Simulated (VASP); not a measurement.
A run of VASP 6.6.1:

File INCAR:

```
SYSTEM = TiTe2
PREC = Accurate
ENCUT = 500
EDIFF = 1E-6
ISMEAR = -1
SIGMA = 0.2
LREAL = .FALSE.
LASPH = .TRUE.
NELM = 120
ALGO = Normal
ISIF = 2
LWAVE = .FALSE.
LCHARG = .FALSE.
GGA = PS
NBANDS = 19
GGA_COMPAT = .FALSE.
```

The input KPOINTS:

```
Automatic mesh
0
G
  6 6 6
  0 0 0
```

File POSCAR:

```
TiTe2
1.0
    1.8876707345      1.0898472067      6.8686281622
   -1.8876707345      1.0898472067      6.8686281622
    0.0000000000     -2.1796944134      6.8686281622
Ti Te
1 2
Direct
    0.0000000000      0.0000000000      0.0000000000
    0.2506047259      0.2506047259      0.2506047259
    0.7493952741      0.7493952741      0.7493952741
```

Potentials or basis: VASP PAW PBE potentials, release 64 (Ti_sv, Te).

Run with:

```console
$ cat potpaw_PBE.64/Ti_sv/POTCAR potpaw_PBE.64/Te/POTCAR > POTCAR
$ mpirun -np 1 vasp_std > vasp.out
```

Hardware: 1 thread of Intel Xeon 8481C, with other jobs on the host.

Question: How long does it take, and how much memory?

Answer: Run time: 3.3 min on 1 thread of Intel Xeon 8481C, on a shared host, peak memory 0.4 GiB. Counts: scf iterations 17, k points 32.
